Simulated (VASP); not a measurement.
# V2O5 (Pmmn) in VASP: electric field gradients with r2SCAN

Aim: the electric field gradients of V2O5 with r2SCAN.

Everything below comes from runs of VASP 6.6.1. Logs are shortened: lines on timing, memory, paths and dates and some standing lists are left out, and cuts for length are marked.

### 1 The cell of the first run

It takes space group Pmmn (No. 59, orthorhombic). Conventional cell: a = 3.545 Å, b = 11.498 Å, c = 4.345 Å, α = 90.00°, β = 90.00°, γ = 90.00°. V (site symmetry m) has 5 O at 1.58 to 2.03 Å within 2.1 Å. Within 2.5 Å of O (site symmetry m) lie 3 V at 1.87 to 2.03 Å and 2 O at 2.38 Å. Within 2.4 Å of O (site symmetry mm2) lie 2 V at 1.77 Å. O (site symmetry m) has 1 V at 1.58 Å within 2.1 Å.

### 2 Electric field gradients, r2SCAN

File POSCAR:

```
V2O5
1.0
    3.5450000000      0.0000000000      0.0000000000
    0.0000000000     11.4980000000      0.0000000000
    0.0000000000      0.0000000000      4.3450000000
V O
4 10
Direct
    0.0000000000      0.1484624874      0.8844720250
    0.0000000000      0.8515375126      0.8844720250
    0.5000000000      0.6484624874      0.1155279750
    0.5000000000      0.3515375126      0.1155279750
    0.0000000000      0.3191332682      0.0053349900
    0.0000000000      0.6808667318      0.0053349900
    0.5000000000      0.8191332682      0.9946650100
    0.5000000000      0.1808667318      0.9946650100
    0.0000000000      0.0000000000      0.9958495982
    0.5000000000      0.5000000000      0.0041504018
    0.0000000000      0.1450294804      0.5198353543
    0.0000000000      0.8549705196      0.5198353543
    0.5000000000      0.6450294804      0.4801646457
    0.5000000000      0.3549705196      0.4801646457
```

File INCAR.step1:

```
SYSTEM = V2O5
  PREC = Accurate
  ENCUT = 520
  ISMEAR = -1
  SIGMA = 0.02
  LREAL = .FALSE.
  LASPH = .TRUE.
  NELM = 80
  NBANDS = 69
  GGA = PE
  ALGO = Normal
  EDIFF = 1E-4
  LWAVE = .TRUE.
  LCHARG = .FALSE.
```

File INCAR.step2:

```
SYSTEM = V2O5
  PREC = Accurate
  ENCUT = 520
  EDIFF = 1E-8
  ISMEAR = -1
  SIGMA = 0.02
  LREAL = .FALSE.
  LASPH = .TRUE.
  NELM = 80
  ALGO = Normal
  ISIF = 2
  LWAVE = .FALSE.
  LCHARG = .FALSE.
  METAGGA = R2SCAN
  LMIXTAU = .TRUE.
  LEFG = .TRUE.
  NBANDS = 69
  ISTART = 1
```

File KPOINTS:

```
regular mesh
0
G
  6 2 5
  0 0 0
```

Potentials or basis: VASP PAW PBE potentials, release 64 (V_sv, O).

On the command line:

```bash
> cat potpaw_PBE.64/V_sv/POTCAR potpaw_PBE.64/O/POTCAR > POTCAR
> cp INCAR.step1 INCAR
> mpirun -np 1 vasp_std > vasp.out
> cp INCAR.step2 INCAR
> mpirun -np 1 vasp_std > vasp.out
```

OUTCAR:

```text
SYSTEM = V2O5
   PREC = Accurate
   ENCUT = 520
   EDIFF = 1E-8
   ISMEAR = -1
   LREAL = .FALSE.
   LASPH = .TRUE.
   NELM = 80
   ISIF = 2
   METAGGA = R2SCAN
   ISTART = 1

 ion  position               nearest neighbor table
   1  0.000  0.148  0.884-  11 1.58   9 1.77   8 1.87   8 1.87   5 2.03
   2  0.000  0.852  0.884-  12 1.58   9 1.77   7 1.87   7 1.87   6 2.03
   3  0.500  0.648  0.116-  13 1.58  10 1.77   6 1.87   6 1.87   7 2.03
   4  0.500  0.352  0.116-  14 1.58  10 1.77   5 1.87   5 1.87   8 2.03
   5  0.000  0.319  0.005-   4 1.87   4 1.87   1 2.03
   6  0.000  0.681  0.005-   3 1.87   3 1.87   2 2.03
   7  0.500  0.819  0.995-   2 1.87   2 1.87   3 2.03
   8  0.500  0.181  0.995-   1 1.87   1 1.87   4 2.03
   9  0.000  0.000  0.996-   1 1.77   2 1.77
  10  0.500  0.500  0.004-   3 1.77   4 1.77
  11  0.000  0.145  0.520-   1 1.58
  12  0.000  0.855  0.520-   2 1.58
  13  0.500  0.645  0.480-   3 1.58
  14  0.500  0.355  0.480-   4 1.58

  LATTYP: Found a simple orthorhombic cell.
 ALAT       =     3.5450000000
 B/A-ratio  =     1.2256699577
 C/A-ratio  =     3.2434414669

  Lattice vectors:

 A1 = (  -3.5450000000,   0.0000000000,   0.0000000000)
 A2 = (   0.0000000000,   0.0000000000,   4.3450000000)
 A3 = (   0.0000000000,  11.4980000000,   0.0000000000)

Analysis of symmetry for initial positions (statically):
=====================================================================
 Subroutine PRICEL returns:
 Original cell was already a primitive cell.

 Routine SETGRP: Setting up the symmetry group for a
 simple orthorhombic supercell.

 Subroutine GETGRP returns: Found  8 space group operations
 (whereof  4 operations were pure point group operations)
 out of a pool of  8 trial point group operations.

The static configuration has the point symmetry C_2v.
 The point group associated with its full space group is D_2h.

Analysis of symmetry for dynamics (positions and initial velocities):
=====================================================================
 Subroutine PRICEL returns:
 Original cell was already a primitive cell.

[... 1908 lines left out ...]
     0.000000000  0.000000000  4.345000000     0.000000000  0.000000000  0.230149597

 POSITION                                       TOTAL-FORCE (eV/Angst)
 -----------------------------------------------------------------------------------
      0.00000      1.70702      3.84303        -0.000000      0.025646      0.346373
      0.00000      9.79098      3.84303        -0.000000     -0.025646      0.346373
      1.77250      7.45602      0.50197         0.000000      0.025646     -0.346373
      1.77250      4.04198      0.50197         0.000000     -0.025646     -0.346373
      0.00000      3.66939      0.02318        -0.000000     -0.076027      0.050968
      0.00000      7.82861      0.02318        -0.000000      0.076027      0.050968
      1.77250      9.41839      4.32182         0.000000     -0.076027     -0.050968
      1.77250      2.07961      4.32182         0.000000      0.076027     -0.050968
      0.00000      0.00000      4.32697        -0.000000     -0.000000     -0.089485
      1.77250      5.74900      0.01803        -0.000000     -0.000000      0.089485
      0.00000      1.66755      2.25868        -0.000000      0.046546     -0.162323
      0.00000      9.83045      2.25868        -0.000000     -0.046546     -0.162323
      1.77250      7.41655      2.08632         0.000000      0.046546      0.162323
      1.77250      4.08145      2.08632         0.000000     -0.046546      0.162323
 -----------------------------------------------------------------------------------
    total drift:                                0.000000     -0.000000     -0.000000

  FREE ENERGIE OF THE ION-ELECTRON SYSTEM (eV)
  ---------------------------------------------------
  free  energy   TOTEN  =      -150.6270383541 eV

  energy  without entropy=     -150.6270383541  energy(sigma->0) =     -150.62703835

 Electric field gradients (V/A^2)
---------------------------------------------------------------------
 ion       V_xx      V_yy      V_zz      V_xy      V_xz      V_yz
---------------------------------------------------------------------
   1      -2.023     4.140    -2.117     0.000     0.000     5.260
   2      -2.023     4.140    -2.117     0.000    -0.000    -5.260
   3      -2.023     4.140    -2.117    -0.000     0.000    -5.260
   4      -2.023     4.140    -2.117     0.000     0.000     5.260
   5      43.064     5.413   -48.477     0.000    -0.000     9.489
   6      43.064     5.413   -48.477     0.000    -0.000    -9.489
   7      43.064     5.413   -48.477     0.000     0.000    -9.489
   8      43.064     5.413   -48.477     0.000    -0.000     9.489
   9      29.255    30.434   -59.689     0.000    -0.000    -0.000
  10      29.255    30.434   -59.689     0.000    -0.000    -0.000
  11       9.480     0.642   -10.122    -0.000    -0.000    -3.535
  12       9.480     0.642   -10.122     0.000    -0.000     3.535
  13       9.480     0.642   -10.122    -0.000    -0.000     3.535
  14       9.480     0.642   -10.122    -0.000     0.000    -3.535
---------------------------------------------------------------------

 Electric field gradients after diagonalization (V/A^2)
 (convention: |V_zz| > |V_xx| > |V_yy|)
----------------------------------------------------------------------
 ion       V_xx      V_yy      V_zz     asymmetry (V_yy - V_xx)/ V_zz
----------------------------------------------------------------------
   1      -5.108    -2.023     7.132       0.433
   2      -5.108    -2.023     7.132       0.433
   3      -5.108    -2.023     7.132       0.433
   4      -5.108    -2.023     7.132       0.433
   5      43.064     7.035   -50.099       0.719
   6      43.064     7.035   -50.099       0.719
   7      43.064     7.035   -50.099       0.719
   8      43.064     7.035   -50.099       0.719
   9      30.434    29.255   -59.689       0.020
  10      30.434    29.255   -59.689       0.020
  11       9.480     1.699   -11.179       0.696
  12       9.480     1.699   -11.179       0.696
  13       9.480     1.699   -11.179       0.696
  14       9.480     1.699   -11.179       0.696
----------------------------------------------------------------------

           NMR quadrupolar parameters

 Cq : quadrupolar parameter    Cq=e*Q*V_zz/h
 eta: asymmetry parameters     (V_yy - V_xx)/ V_zz
 Q  : nuclear electric quadrupole moment in mb (millibarn)
----------------------------------------------------------------------
 ion       Cq(MHz)       eta       Q (mb)
----------------------------------------------------------------------
   1       0.017       0.433       1.000
   2       0.017       0.433       1.000
   3       0.017       0.433       1.000
   4       0.017       0.433       1.000
   5      -0.121       0.719       1.000
   6      -0.121       0.719       1.000
   7      -0.121       0.719       1.000
   8      -0.121       0.719       1.000
   9      -0.144       0.020       1.000
  10      -0.144       0.020       1.000
  11      -0.027       0.696       1.000
  12      -0.027       0.696       1.000
  13      -0.027       0.696       1.000
  14      -0.027       0.696       1.000
----------------------------------------------------------------------
```

OUTCAR.step1:

```text
SYSTEM = V2O5
   PREC = Accurate
   ENCUT = 520
   ISMEAR = -1
   LREAL = .FALSE.
   LASPH = .TRUE.
[... 1974 lines left out ...]
      0.00000      9.83045      2.25868         0.000000      0.006448     -0.472764
      1.77250      7.41655      2.08632         0.000000     -0.006448      0.472764
      1.77250      4.08145      2.08632         0.000000      0.006448      0.472764
 -----------------------------------------------------------------------------------
    total drift:                                0.000000     -0.000000     -0.000000

  FREE ENERGIE OF THE ION-ELECTRON SYSTEM (eV)
  ---------------------------------------------------
  free  energy   TOTEN  =      -117.4107649332 eV

  energy  without entropy=     -117.4107649332  energy(sigma->0) =     -117.41076493
```

OSZICAR.step1:

```text
N       E                     dE             d eps       ncg     rms          rms(c)
DAV:   1     0.151930025401E+04    0.15193E+04   -0.64376E+04  3448   0.169E+03
DAV:   2     0.496925666989E+02   -0.14696E+04   -0.14011E+04  3472   0.512E+02
DAV:   3    -0.154453511738E+03   -0.20415E+03   -0.20106E+03  3676   0.180E+02
DAV:   4    -0.160425820764E+03   -0.59723E+01   -0.59587E+01  3936   0.335E+01
DAV:   5    -0.160527163844E+03   -0.10134E+00   -0.10125E+00  3929   0.460E+00    0.949E+01
DAV:   6    -0.147754744264E+03    0.12772E+02   -0.39175E+02  4254   0.114E+02    0.666E+01
DAV:   7    -0.143005949830E+03    0.47488E+01   -0.50626E+02  4156   0.147E+02    0.558E+01
DAV:   8    -0.126084415970E+03    0.16922E+02   -0.35981E+01  3660   0.358E+01    0.249E+01
DAV:   9    -0.118270009444E+03    0.78144E+01   -0.15145E+01  4626   0.222E+01    0.780E+00
DAV:  10    -0.117708429339E+03    0.56158E+00   -0.21210E+00  4256   0.711E+00    0.444E+00
DAV:  11    -0.117490523855E+03    0.21791E+00   -0.12998E+00  4137   0.685E+00    0.405E+00
DAV:  12    -0.117478090472E+03    0.12433E-01   -0.42738E-01  4593   0.472E+00    0.247E+00
DAV:  13    -0.117432660863E+03    0.45430E-01   -0.12408E-01  3840   0.245E+00    0.111E+00
DAV:  14    -0.117412555721E+03    0.20105E-01   -0.41711E-02  4056   0.137E+00    0.376E-01
DAV:  15    -0.117412599062E+03   -0.43341E-04   -0.97080E-03  4124   0.493E-01    0.355E-01
DAV:  16    -0.117410891885E+03    0.17072E-02   -0.88015E-03  4288   0.662E-01    0.144E-01
DAV:  17    -0.117410793074E+03    0.98812E-04   -0.11440E-03  3845   0.247E-01    0.664E-02
DAV:  18    -0.117410764933E+03    0.28140E-04   -0.98057E-05  2141   0.794E-02
   1 F= -.11741076E+03 E0= -.11741076E+03  d E =-.138554E-14
```

Wall time 15 min (1 thread of AMD EPYC 9R45 (Zen 5), shared host); peak memory 0.39 GiB.

What came out:

| Property | Result |
| --- | --- |
| Free energy | -150.6270 eV |
| Pressure | 0.3 GPa |
| Largest force | 0.347 eV/Å |
| Band gap on the k mesh | 2.19 eV (least direct gap 2.40 eV) |
| Largest electric field gradient by atom | V +7.1; O -50.1, -59.7, -11.2 (each value once) V/Å² |

Forces in eV/Å, atoms in the order of the input:
```
V    0.000  0.026  0.346
V    0.000 -0.026  0.346
V    0.000  0.026 -0.346
V    0.000 -0.026 -0.346
O    0.000 -0.076  0.051
O    0.000  0.076  0.051
O    0.000 -0.076 -0.051
O    0.000  0.076 -0.051
O    0.000  0.000 -0.089
O    0.000  0.000  0.089
O    0.000  0.047 -0.162
O    0.000 -0.047 -0.162
O    0.000  0.047  0.162
O    0.000 -0.047  0.162
```

Levels at points of the mesh, in eV from the valence-band top:
```tsv
k point	band 53	band 54	band 55	band 56	band 57	band 58	band 59	band 60
(0.00, 0.00, 0.00)	-0.91	-0.72	-0.66	-0.54	2.19	2.33	3.64	3.68
(0.50, 0.00, 0.00)	-0.69	-0.69	-0.53	-0.53	2.70	2.70	3.40	3.40
(0.00, 0.50, 0.00)	-0.72	-0.72	-0.63	-0.63	2.26	2.26	3.69	3.69
(0.50, 0.50, 0.00)	-0.67	-0.67	-0.46	-0.46	2.78	2.78	3.37	3.37
```

Electric field gradients, principal values (V/Å²):
```csv
atom,least,middle,greatest (by size)
1 V,-2.023,-5.108,7.132
2 V,-2.023,-5.108,7.132
3 V,-2.023,-5.108,7.132
4 V,-2.023,-5.108,7.132
5 O,7.035,43.064,-50.099
6 O,7.035,43.064,-50.099
7 O,7.035,43.064,-50.099
8 O,7.035,43.064,-50.099
9 O,29.255,30.434,-59.689
10 O,29.255,30.434,-59.689
11 O,1.699,9.480,-11.179
12 O,1.699,9.480,-11.179
13 O,1.699,9.480,-11.179
14 O,1.699,9.480,-11.179
```

Caveat: without QUAD_EFG the Cq values of the log hold for a quadrupole moment of 1 mb, not for the nuclei; the PAW data sets were made with another functional, which shifts forces and pressure a little.
